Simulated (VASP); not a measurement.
Input of a VASP 6.6.1 run:

POSCAR

```
Ba
1.0
    3.9069185986      0.0000000000      0.0000000000
    0.0000000000      3.9069185986      0.0000000000
    0.0000000000      0.0000000000      3.9083386311
Ba
1
Direct
    0.5000000000      0.5000000000      0.5000000000
```

The input INCAR.step1:

```
SYSTEM = Ba
  ALGO = Normal
  EDIFF = 1E-4
  ENCUT = 520
  GGA = PE
  ISMEAR = -1
  LASPH = .TRUE.
  LCHARG = .FALSE.
  LREAL = .FALSE.
  LWAVE = .TRUE.
  NBANDS = 11
  NELM = 100
  PREC = Accurate
  SIGMA = 0.1
```

INCAR.step2

```
SYSTEM = Ba
  ALGO = Normal
  EDIFF = 1E-6
  ENCUT = 520
  ISIF = 2
  ISMEAR = -1
  ISTART = 1
  LASPH = .TRUE.
  LCHARG = .FALSE.
  LMIXTAU = .TRUE.
  LREAL = .FALSE.
  LWAVE = .FALSE.
  METAGGA = R2SCAN
  NBANDS = 11
  NELM = 100
  PREC = Accurate
  SIGMA = 0.1
```

File KPOINTS:

```
k-points
0
G
  8 8 9
  0 0 0
```

Potentials or basis: VASP PAW PBE potentials, release 64 (Ba_sv).

Command:

```console
$ cat potpaw_PBE.64/Ba_sv/POTCAR > POTCAR
$ cp INCAR.step1 INCAR
$ mpirun -np 1 vasp_std > vasp.out
$ cp INCAR.step2 INCAR
$ mpirun -np 1 vasp_std > vasp.out
```

Question: Estimate the pressure.

Answer: 0.2 GPa.

Question: Estimate the band gap on the k mesh.

Answer: Zero (bands 5 and 6 overlap by 0.04 eV).

Caveat: the PAW data sets were made with another functional, which shifts forces and pressure a little; spin-orbit coupling is left out, which moves the levels of the heavy elements.

The r2SCAN single point behind this needed 55 s of wall time on one MPI rank of Intel Xeon 6975P-C (Granite Rapids). The host was shared with other jobs, which can slow a run.
